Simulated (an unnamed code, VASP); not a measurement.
**Y2TaN3 in VASP and in the unnamed code**

The input INCAR:

```
SYSTEM = Y2TaN3
PREC = Accurate
ENCUT = 600
EDIFF = 1E-6
ISMEAR = 0
SIGMA = 0.1
LREAL = .False.
LASPH = .True.
NELM = 100
ALGO = Normal
ISIF = 3
LWAVE = .False.
LCHARG = .False.
GGA = PE
IBRION = 2
NSW = 90
EDIFFG = -0.04
```

The input KPOINTS:

```
Automatic mesh
0
Gamma
  6 6 2
  0 0 0
```

POSCAR

```
Y2TaN3
1.0
    4.0149816500      0.0000000000      0.0000000000
   -2.0074908300      3.4770761100      0.0000000000
    0.0000000000      0.0000000000      8.7464314500
Y Ta N
2 1 3
Direct
    0.3333333300      0.6666666700      0.2516720000
    0.3333333300      0.6666666700      0.7483280000
    0.6666666700      0.3333333300      0.0000000000
    0.6666666700      0.3333333300      0.5000000000
    0.0000000000      0.0000000000      0.0000000000
    0.0000000000      0.0000000000      0.5000000000
```

Input for the unnamed code:

```yaml
crystal:
  lattice:
    - [4.01498165, 0.0, 0.0]
    - [-2.00749083, 3.47707611, 0.0]
    - [0.0, 0.0, 8.74643145]
  atoms:
    - { symbol: "Y", position: [0.33333333, 0.66666667, 0.251672] }
    - { symbol: "Y", position: [0.33333333, 0.66666667, 0.748328] }
    - { symbol: Ta, position: [0.66666667, 0.33333333, 0.0] }
    - { symbol: "N", position: [0.66666667, 0.33333333, 0.5] }
    - { symbol: "N", position: [0.0, 0.0, 0.0] }
    - { symbol: "N", position: [0.0, 0.0, 0.5] }
basis:
  ecutwfc: 420
kpoints:
  mp_grid: { grid: [6, 6, 2] }
hamiltonian:
  xc: pbe
scf:
  occupations: { method: gaussian, width: 0.1 }
  lower_state_search: "off"
output:
  forces: true
  stress: true
  eigenvalues: true
relax:
  adjacent_minimum: "off"
  f_tol: 0.04
  max_steps: 70
  cell: { stress_tol: 0.4 }
```

Change from the starting cell: species swapped into the Sr2Al3Ge type (P-6m2, No. 187).

Alike in both runs: task relaxation of cell and atoms; functional PBE; k mesh 6 × 6 × 2; occupations gaussian, width 0.1 eV; no spin polarisation.

```csv
,VASP,unnamed code
version,VASP 6.6.1,unnamed code
potentials or method,"VASP PAW PBE potentials, release 64 (Y_sv, Ta_pv, N), cutoff 600 eV","scalar-relativistic, plane waves, PAW"
valence electrons in the cell,48,50
```

|  | VASP | unnamed code | unnamed code less VASP |
| --- | --- | --- | --- |
| gap on the k mesh at the Fermi level, each at its own relaxed structure (eV) | none | none | - |
| relaxed volume (Å³/atom) | 15.42 | 15.47 | +0.047 |
| relaxed cell length with the largest relative difference (Å) | 8.521 | 8.547 | +0.0264 |

A gap of «none» marks a metal or a gap that the smearing closes. VASP's potentials hold 48 valence electrons a cell and the unnamed code's 50, so a difference there can come from the potentials and not from the codes.

Neither program's run includes spin-orbit coupling. Noted on VASP's run: the volume moved by over 15 %.

Run times:

|  | VASP | unnamed code |
| --- | --- | --- |
| wall time | not given | 78 s |
| run on | 1 core | 1 thread |
| processor | AMD EPYC 9R45 (Zen 5) | Intel Xeon at 2.5 GHz (Skylake/Cascade Lake) |
| launch command | `mpirun -np 1 vasp_std > vasp.out` | `dft run input.yaml --threads 1 --pin off --max-ram 2560MiB --backend cpu --events-out ev --progress --plain --runs-dir out` |

Each time is that of a single run on a shared host, so it is rough. The unnamed code's time covers its whole relaxation, of 8 steps. The unnamed code was a development build. These times show the scale of the cost.
